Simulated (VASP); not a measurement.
Wanted: the native input for a VASP 6.6.1 run.

- Task: single point
- Functional: PBE
- Potentials or basis: VASP PAW PBE potentials, release 64 (Mg, Se)
- Cutoff: 600 eV
- k mesh: 4 × 4 × 4
- Occupations: gaussian, width 0.01 eV
- Spin: no spin polarisation
- Dipole correction: no
- Further INCAR settings: ALGO = Normal; EDIFF = 1e-06; NBANDS = 11

The structure of MgSe lies in POSCAR:

```
MgSe
1.0
    0.0700375597      2.9841082162      2.9841082162
    2.9841082162      0.0700375597      2.9841082162
    2.9841082162      2.9841082162      0.0700375597
Mg Se
1 1
Direct
    0.0022308794      0.0022308794      0.0022308794
    0.2477691206      0.2477691206      0.2477691206
```

This cell differs from its parent crystal: epitaxial 111 strain -2.0%.

The input as run:

INCAR

```
SYSTEM = MgSe
  PREC = Accurate
  ENCUT = 600
  EDIFF = 1E-6
  ISMEAR = 0
  SIGMA = 0.01
  LREAL = .FALSE.
  LASPH = .TRUE.
  NELM = 120
  ALGO = Normal
  ISIF = 2
  LWAVE = .FALSE.
  LCHARG = .FALSE.
  GGA = PE
  NBANDS = 11
  GGA_COMPAT = .FALSE.
```

KPOINTS

```
regular mesh
0
G
  4 4 4
  0 0 0
```

Potentials or basis: VASP PAW PBE potentials, release 64 (Mg, Se).

The run is started by

```sh
$ cat potpaw_PBE.64/Mg/POTCAR potpaw_PBE.64/Se/POTCAR > POTCAR
$ mpirun -np 1 vasp_std > vasp.out
```

It gave:

```
Pressure               : 2.5 GPa
Largest force          : 0.005 eV/Å
Band gap on the k mesh : 2.64 eV, direct
```

Caveat: the k points lie up to 0.47 Å⁻¹ apart; the cell differs from its parent crystal (epitaxial 111 strain -2.0%).

Run time: 6.2 s on 1 thread of Intel(R) Xeon(R) 6975P-C (Granite Rapids), with other jobs on the host, peak memory 0.2 GiB.
